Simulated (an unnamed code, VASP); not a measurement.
# Two plane-wave programs on Si5C

The input INCAR:

```
PREC = Accurate
ENCUT = 600
EDIFF = 1E-6
ISMEAR = 0
SIGMA = 0.1
LREAL = F
LASPH = T
NELM = 60
ALGO = Normal
ISIF = 3
LWAVE = F
LCHARG = F
GGA = PE
IBRION = 2
NSW = 100
EDIFFG = -0.01
LUSENCCL = F
```

The input KPOINTS:

```
Automatic mesh
0
Gamma
  8 8 6
```

The input POSCAR:

```
Si5C
1.0
    5.3672609458      0.0000000000      0.0000000000
    0.0000000000      4.8731016169      0.0000000000
   -0.0180074844      0.0000000000      6.9733537530
Si C
10 2
Direct
    0.9977115109      0.7619135753      0.5318244124
    0.8697445636      0.3893122718      0.1497021809
    0.0022884891      0.2619135753      0.4681755876
    0.1302554364      0.8893122718      0.8502978191
    0.9926997236      0.8809062504      0.1792364186
    0.0073002764      0.3809062504      0.8207635814
    0.5726654070      0.7022861854      0.6597156551
    0.5358927230      0.8262297742      0.1279633855
    0.4273345930      0.2022861854      0.3402843449
    0.4641072770      0.3262297742      0.8720366145
    0.4841240033      0.9392562513      0.8674573218
    0.5158759967      0.4392562513      0.1325426782
```

Input for the unnamed code:

```yaml
crystal:
  lattice:
    - [5.3672609458, 0.0, 0.0]
    - [0.0, 4.8731016169, 0.0]
    - [-0.0180074844, 0.0, 6.973353753]
  atoms:
    - { symbol: Si, position: [0.9977115109, 0.7619135753, 0.5318244124] }
    - { symbol: Si, position: [0.8697445636, 0.3893122718, 0.1497021809] }
    - { symbol: Si, position: [0.0022884891, 0.2619135753, 0.4681755876] }
    - { symbol: Si, position: [0.1302554364, 0.8893122718, 0.8502978191] }
    - { symbol: Si, position: [0.9926997236, 0.8809062504, 0.1792364186] }
    - { symbol: Si, position: [0.0073002764, 0.3809062504, 0.8207635814] }
    - { symbol: Si, position: [0.572665407, 0.7022861854, 0.6597156551] }
    - { symbol: Si, position: [0.535892723, 0.8262297742, 0.1279633855] }
    - { symbol: Si, position: [0.427334593, 0.2022861854, 0.3402843449] }
    - { symbol: Si, position: [0.464107277, 0.3262297742, 0.8720366145] }
    - { symbol: C, position: [0.4841240033, 0.9392562513, 0.8674573218] }
    - { symbol: C, position: [0.5158759967, 0.4392562513, 0.1325426782] }
basis:
  ecutwfc: 420
kpoints:
  mp_grid: { grid: [8, 8, 6] }
hamiltonian:
  xc: pbe
scf:
  occupations: { method: gaussian, width: 0.1 }
output:
  forces: true
  stress: true
  eigenvalues: true
relax:
  adjacent_minimum: "off"
  f_tol: 0.01
  max_steps: 80
  cell: { stress_tol: 0.05 }
```

Change from the starting cell: the structure that the rattled cell fell into.

Alike in both runs: task relaxation of cell and atoms; functional PBE; k mesh 8 × 8 × 6; occupations gaussian, width 0.1 eV; no spin polarisation.

|  | VASP | unnamed code |
| --- | --- | --- |
| version | VASP 6.6.1 | unnamed code |
| potentials or method | VASP PAW PBE potentials, release 64 (Si, C), cutoff 600 eV | scalar-relativistic, plane waves, PAW |
| valence electrons in the cell | 48 | 48 |

The unnamed code gave:

```
gap on the k mesh at the Fermi level, each at its own relaxed structure (eV) : none
relaxed volume (Å³/atom)                                                     : 15.20
relaxed cell length with the largest relative difference (Å)                 : 5.370
```

Estimate VASP's values.

gap on the k mesh at the Fermi level, each at its own relaxed structure (eV): none; relaxed volume (Å³/atom): 15.19; relaxed cell length with the largest relative difference (Å): 5.368.

A gap of «none» marks a metal or a gap that the smearing closes.

Run times:

|  | unnamed code | VASP |
| --- | --- | --- |
| wall time | 97 s | not given |
| run on | 1 thread | 1 MPI rank |
| processor | AMD EPYC 9B45 (Zen 5) | AMD EPYC 7R13 (Zen 3) |
| GPUs | none | 1 NVIDIA H100 GPU |
| launch command | `dft run input.yaml --threads 1 --pin off --max-ram 2560MiB --backend cpu --events-out ev --progress --plain --runs-dir out` | `mpirun -np 1 vasp_std > vasp.out` |

Each time is that of a single run on a shared host, so it is rough. The unnamed code's time covers its whole relaxation, of 4 steps. The unnamed code was a development build.
